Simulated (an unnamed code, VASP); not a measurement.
# YAlC4N4: VASP beside the unnamed code

```
Y Al C N
1.0
     6.24137    0.00000    0.00000
     0.00000    6.24137    0.00000
     0.00000    0.00000    6.24137
Y Al C N
1 1 4 4
Direct
  0.50000 0.50000 0.50000
  0.00000 0.00000 0.00000
  0.18147 0.18147 0.18147
  0.18147 0.81853 0.81853
  0.81853 0.18147 0.81853
  0.81853 0.81853 0.18147
  0.29105 0.29105 0.29105
  0.29105 0.70895 0.70895
  0.70895 0.29105 0.70895
  0.70895 0.70895 0.29105
```

Alike in both runs: functional PBE; k mesh 6 × 6 × 6; occupations gaussian, width 0.1 eV; no spin polarisation.

The unnamed code relaxed the structure, and its values are those at the end. VASP's run is a single point on that final structure, the one shown.

|  | VASP | unnamed code |
| --- | --- | --- |
| version | VASP 6.6.1 | unnamed code |
| potentials or method | VASP PAW PBE potentials, release 64 (Y_sv, Al, C_h, N_h) | scalar-relativistic, plane waves, PAW |
| plane-wave cutoff (eV) | 1330 | 420 |
| valence electrons in the cell | 50 | 50 |

The unnamed code gave:

* gap on the k mesh at the Fermi level (eV): none
* pressure (GPa): 0.0
* rms of the force components (eV/Å): 0.001

Which values does VASP return?

gap on the k mesh at the Fermi level (eV): none; pressure (GPa): -0.1; rms of the force components (eV/Å): 0.009.

A gap of «none» marks a metal or a gap that the smearing closes. The functional is the same, so the differences come from potentials, cutoffs and numerics.

Cost of the runs:

|  | VASP | unnamed code |
| --- | --- | --- |
| wall time | not given | 20 s |
| run on | 1 core | 1 thread |
| processor | Intel Xeon 6975P-C (Granite Rapids) | AMD EPYC 9R45 (Zen 5) |
| launch command | `mpirun -np 1 vasp_std > vasp.out` | `dft run input.yaml --threads 1 --pin off --max-ram 2560MiB --backend cpu --events-out ev --progress --plain --runs-dir out` |

Each time is that of a single run on a host shared with other jobs, which can slow it. The unnamed code's time covers its whole relaxation, of 4 steps. The unnamed code was a development build. These times show the scale of the cost.
